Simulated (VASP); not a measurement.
**MgAl2Sb2: single point with PBEsol**

Crystal: MgAl2Sb2.

```
Mg Al Sb
1.0
     4.60380    0.00000    0.00000
    -2.30190    3.98700    0.00000
     0.00000    0.00000    7.08630
Mg Al Sb
1 2 2
Direct
  0.00000 0.00000 0.00000
  0.66667 0.33333 0.37080
  0.33333 0.66667 0.62920
  0.66667 0.33333 0.76970
  0.33333 0.66667 0.23030
```

| Quantity | Value |
| --- | --- |
| Program | VASP 6.6.1 |
| Task | single point |
| Functional | PBEsol |
| Potentials or basis | VASP PAW PBE potentials, release 64 (Mg, Al, Sb) |
| Cutoff | 600 eV |
| k mesh | 5 × 5 × 3 |
| Occupations | fermi-dirac, width 0.1 eV |
| Spin | no spin polarisation |

```yaml
Pressure: -1.7 GPa
Largest_force: 0.045 eV/Å
Band_gap_on_the_k_mesh: zero (bands 9 and 10 overlap by 0.44 eV)
```

Forces in eV/Å, atoms in the order of the input:
```
Mg   0.000  0.000  0.000
Al   0.000  0.000 -0.045
Al   0.000  0.000  0.045
Sb   0.000  0.000 -0.038
Sb   0.000  0.000  0.038
```

Stress tensor (GPa, compression positive):
```
-1.66  0.00  0.00
 0.00 -1.66  0.00
 0.00  0.00 -1.88
```

Levels at points of the mesh, in eV from the Fermi level:
```tsv
k point	band 5	band 6	band 7	band 8	band 9	band 10	band 11	band 12	band 13	band 14
(0.00, 0.00, 0.00)	-2.41	-1.83	-1.24	-1.24	-0.83	-0.32	1.37	1.37	2.18	2.18
```

Run time: 37 s on 1 thread of Intel Xeon 8481C (shared host), peak memory 0.31 GiB.

Caveat: the PAW data sets were made with another functional, which shifts forces and pressure a little; spin-orbit coupling is left out, which moves the levels of the heavy elements.
